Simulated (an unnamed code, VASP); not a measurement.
**Two plane-wave programs on InAsH2**

File INCAR:

```
SYSTEM = InAsH2
PREC = Accurate
ENCUT = 400
EDIFF = 1E-6
ISMEAR = 0
SIGMA = 0.05
LREAL = .FALSE.
LASPH = .TRUE.
NELM = 120
ALGO = Normal
ISIF = 2
LWAVE = .FALSE.
LCHARG = .FALSE.
LDIPOL = .TRUE.
IDIPOL = 3
DIPOL = 0.5 0.5 0.270
GGA = PE
IVDW = 12
NBANDS = 18
GGA_COMPAT = .FALSE.
NELMDL = -8
```

Contents of KPOINTS:

```
regular mesh
0
G
  6 6 1
  0 0 0
```

POSCAR

```
InAsH2
1.0
    4.3353547912      0.0000000000      0.0000000000
   -2.1676773956      3.7545273836      0.0000000000
    0.0000000000      0.0000000000     18.6695326066
In As H
1 1 2
Direct
    0.3333333333      0.6666666667      0.2501151317
    0.6666666667      0.3333333333      0.2142528195
   -0.2055195118      0.0000000000      0.3084990250
    0.2055195118      0.0000000000      0.3084990250
```

Input for the unnamed code:

```yaml
crystal:
  lattice:
    - [4.3353547912, 0.0, 0.0]
    - [-2.1676773956, 3.7545273836, 0.0]
    - [0.0, 0.0, 18.6695326066]
  atoms:
    - { symbol: In, position: [0.3333333333, 0.6666666667, 0.2501151317] }
    - { symbol: As, position: [0.6666666667, 0.3333333333, 0.2142528195] }
    - { symbol: H, position: [-0.2055195118, 0.0, 0.308499025] }
    - { symbol: H, position: [0.2055195118, 0.0, 0.308499025] }
basis:
  ecutwfc: 420
kpoints:
  mp_grid: { grid: [6, 6, 1] }
hamiltonian:
  xc: pbe
  pseudopotentials: { kind: paw, paw: { folder: soft_1 } }
  dispersion: d3bj
scf:
  occupations: { method: gaussian, width: 0.05 }
output:
  forces: true
  eigenvalues: true
efield:
  axis: 3
  dipole_correction: true
  ramp_width: 0.04
```

Alike in both runs: task single point; functional PBE; dispersion D3(BJ); k mesh 6 × 6 × 1; occupations gaussian, width 0.05 eV; no spin polarisation.

|  | VASP | unnamed code |
| --- | --- | --- |
| version | VASP 6.6.1 | unnamed code |
| potentials or method | VASP PAW PBE potentials, release 64 (In_d, As, H) | scalar-relativistic, plane waves, PAW |
| plane-wave cutoff (eV) | 400 | 420 |
| valence electrons in the cell | 20 | 30 |

|  | VASP | unnamed code | unnamed code less VASP |
| --- | --- | --- | --- |
| gap on the k mesh at the Fermi level (eV) | none | none | - |
| rms of the force components (eV/Å) | 0.492 | 0.491 | -0.0008 |

Atom by atom the forces differ by 0.002 eV/Å (rms over components). A gap of «none» marks a metal or a gap that the smearing closes. VASP's potentials hold 20 valence electrons a cell and the unnamed code's 30, so a difference there can come from the potentials and not from the codes.

Cost of the runs:

- unnamed code: 6.9 s of wall time on 1 thread of an Arm Neoverse V2, started by `dft run input.yaml --threads 1 --pin off --max-ram 3072MiB --backend cpu --events-out ev --progress --plain --runs-dir out`.

Each time is that of a single run on a shared host, so it is rough. A time includes anything else that the run computed. The unnamed code was a development build.
